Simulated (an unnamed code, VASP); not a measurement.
**Two plane-wave programs on Se**

INCAR

```
SYSTEM = Se
ALGO = Normal
EDIFF = 1E-6
ENCUT = 520
GGA = PS
ISIF = 2
ISMEAR = 0
LASPH = .TRUE.
LCHARG = .TRUE.
LELF = .TRUE.
LREAL = .FALSE.
LVHAR = .TRUE.
LWAVE = .FALSE.
NBANDS = 9
NELM = 80
PREC = Accurate
SIGMA = 0.1
```

KPOINTS

```
k-points
0
G
  18 18 18
  0 0 0
```

File POSCAR:

```
Se
1.0
   -1.7321346896      1.7321346896      1.7321346896
    1.7321346896     -1.7321346896      1.7321346896
    1.7321346896      1.7321346896     -1.7321346896
Se
1
Direct
    0.0000000000      0.0000000000      0.0000000000
```

Input for the unnamed code:

```yaml
crystal:
  lattice:
    - [-1.7321346896, 1.7321346896, 1.7321346896]
    - [1.7321346896, -1.7321346896, 1.7321346896]
    - [1.7321346896, 1.7321346896, -1.7321346896]
  atoms:
    - { symbol: Se, position: [0.0, 0.0, 0.0] }
basis:
  ecutwfc: 420
kpoints:
  mp_grid: { grid: [18, 18, 18] }
hamiltonian:
  xc: pbesol
scf:
  occupations: { method: gaussian, width: 0.1 }
output:
  forces: true
  stress: true
  eigenvalues: true
  write_density: true
  write_potential: true
  elf: true
  volumetric_format: npy
```

Alike in both runs: task single point; functional PBEsol; k mesh 18 × 18 × 18; occupations gaussian, width 0.1 eV; no spin polarisation.

|  | VASP | unnamed code |
| --- | --- | --- |
| version | VASP 6.6.1 | unnamed code |
| potentials or method | VASP PAW PBE potentials, release 64 (Se) | scalar-relativistic, plane waves, PAW |
| plane-wave cutoff (eV) | 520 | 420 |
| valence electrons in the cell | 6 | 16 |

VASP gave:

* gap on the k mesh at the Fermi level (eV): none
* pressure (GPa): -5.5

Q: What did the unnamed code give for the same quantities?

A: gap on the k mesh at the Fermi level (eV): none; pressure (GPa): -5.6.

VASP's potentials were made for PBE, not for PBEsol. A gap of «none» marks a metal or a gap that the smearing closes. VASP's potentials hold 6 valence electrons a cell and the unnamed code's 16, so a difference there can come from the potentials and not from the codes.

Run times:

|  | unnamed code | VASP |
| --- | --- | --- |
| wall time | 8.7 s | not given |
| run on | 1 thread | 1 core |
| processor | not recorded | Intel Xeon Platinum 8259CL (Skylake/Cascade Lake) |
| launch command | `dft run input.yaml --threads 1 --pin off --max-ram 1331MiB --backend cpu --events-out ev --progress --plain --runs-dir out` | `mpirun -np 1 vasp_std > vasp.out` |

Each run was timed once on a shared host, so it is rough. A time includes anything else that the run computed. The unnamed code was a development build. These times show the scale of the cost.
